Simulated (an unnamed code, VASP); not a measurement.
**One calculation of Rh, two programs**

```xyz
1
Lattice="0.0000 1.9016 1.9016 1.9016 0.0000 1.9016 1.9016 1.9016 0.0000" Properties=species:S:1:pos:R:3 pbc="T T T"
Rh    0.0000    0.0000    0.0000
```

Alike in both runs: task relaxation of cell and atoms; functional r2SCAN; k mesh 14 × 14 × 14; occupations fermi-dirac, width 0.05 eV; collinear spin.

```csv
,VASP,unnamed code
version,VASP 6.6.1,unnamed code
potentials or method,"VASP PAW PBE potentials, release 64 (Rh_pv)","plane waves (500 eV) with PAW (set soft_1), scalar-relativistic"
plane-wave cutoff (eV),550,500
valence electrons in the cell,15,17
```

The unnamed code gave:

* net moment per atom (μB): 0.00
* relaxed volume (Å³/atom): 13.72
* relaxed length of the cell vector where the two differ most in proportion (Å): 2.687

Q: Estimate VASP's values.

A: net moment per atom (μB): 0.00; relaxed volume (Å³/atom): 13.78; relaxed length of the cell vector where the two differ most in proportion (Å): 2.691.

VASP's potentials were made for PBE, not for r2SCAN. VASP's potentials hold 15 valence electrons a cell and the unnamed code's 17, so a difference there can come from the potentials and not from the codes. The unnamed code's warnings: seeded moment not kept.

Run times:

|  | VASP | unnamed code |
| --- | --- | --- |
| wall time | not given | 20 s |
| run on | 1 core | 2 threads |
| processor | virtual AMD Turin | AMD EPYC 7R43 (Zen 3) |
| launch command | `mpirun -np 1 vasp_std > vasp.out` | `dft run input.yaml --threads 2 --pin off --max-ram 5120MiB --backend cpu --events-out ev --progress --plain --runs-dir out` |

Each run was timed once on a host shared with other jobs, which can slow it. The unnamed code's time covers its whole relaxation, of 4 steps. The unnamed code was a development build. These times show the scale of the cost.
